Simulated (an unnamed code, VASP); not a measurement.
**One calculation of ZrZnN, two programs**

```
Zr Zn N
1.0
     3.57073    0.00000    0.00000
    -1.78536    3.09234    0.00000
     0.00000    0.00000    5.87325
Zr Zn N
1 1 1
Direct
  0.33333 0.66667 0.50000
  0.33333 0.66667 0.00000
  0.00000 0.00000 0.50000
```

Alike in both runs: functional PBE; k mesh 18 × 18 × 8; occupations gaussian, width 0.1 eV; no spin polarisation.

The unnamed code relaxed the structure, and its values are those at the end. VASP's run is a single point on that final structure, the one shown.

|  | VASP | unnamed code |
| --- | --- | --- |
| version | VASP 6.6.1 | unnamed code |
| potentials or method | VASP PAW PBE potentials, release 64 (Zr_sv, Zn, N) | scalar-relativistic, plane waves, PAW |
| plane-wave cutoff (eV) | 520 | 420 |
| valence electrons in the cell | 29 | 29 |

```tsv
	VASP	unnamed code	unnamed code less VASP
gap on the k mesh at the Fermi level (eV)	none	none	-
pressure (GPa)	0.1	0.0	-0.10
```

A gap of «none» marks a metal or a gap that the smearing closes.

Cost of the runs:

- unnamed code: 170 s of wall time on 1 thread of an Arm Neoverse V1, started by `dft run input.yaml --threads 1 --pin off --max-ram 2560MiB --backend cpu --events-out ev --progress --plain --runs-dir out`.

Each time is that of a single run on a host shared with other jobs, which can slow it. The unnamed code's time covers its whole relaxation, of 5 steps. The unnamed code was a development build.
